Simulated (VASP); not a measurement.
**TaTi4: single point with PBE**

Crystal: TaTi4.

```xyz
5
Lattice="-2.9929 2.9929 2.9929 2.9929 -2.9929 2.9929 2.9929 2.9929 -2.9929" Properties=species:S:1:pos:R:3 pbc="T T T"
Ti    1.4964    1.4964    1.4964
Ti   -1.4964    1.4964    1.4964
Ti    1.4964    1.4964   -1.4964
Ti    1.4964   -1.4964    1.4964
Ta    0.0000    0.0000    0.0000
```

The cell was generated, and may not be a known phase.

```yaml
Program: VASP 6.6.1
Task: single point
Functional: PBE
Potentials_or_basis: VASP PAW PBE potentials, release 64 (Ti_sv, Ta_pv)
Cutoff: 500 eV
k_mesh: 4 × 4 × 4
Occupations: gaussian, width 0.2 eV
Spin: no spin polarisation
Dipole_correction: no
Further_INCAR_settings: ALGO = Normal; EDIFF = 1e-06; NBANDS = 38
```

The pressure is 0.6 GPa and the band gap on the k mesh is zero (an odd number of electrons rules out a gap without spin polarisation).

Levels at points of the mesh, in eV from the Fermi level:
```tsv
k point	band 26	band 27	band 28	band 29	band 30	band 31	band 32	band 33
(0.00, 0.00, 0.00)	-2.02	-1.03	-1.03	0.61	0.61	0.61	1.68	1.68
(0.50, 0.00, 0.00)	-0.97	-0.65	-0.42	-0.15	-0.08	0.21	0.26	0.35
(0.50, 0.50, 0.50)	-0.56	-0.56	-0.56	-0.50	-0.50	-0.50	0.73	0.73
```

It took 47 s on 1 thread of Intel Xeon 8481C, with other jobs on the host, peak memory 0.25 GiB.

Caveat: the k points lie up to 0.37 Å⁻¹ apart, too coarse for converged energies and pressures of a metal; spin-orbit coupling is left out, which moves the levels of the heavy elements.
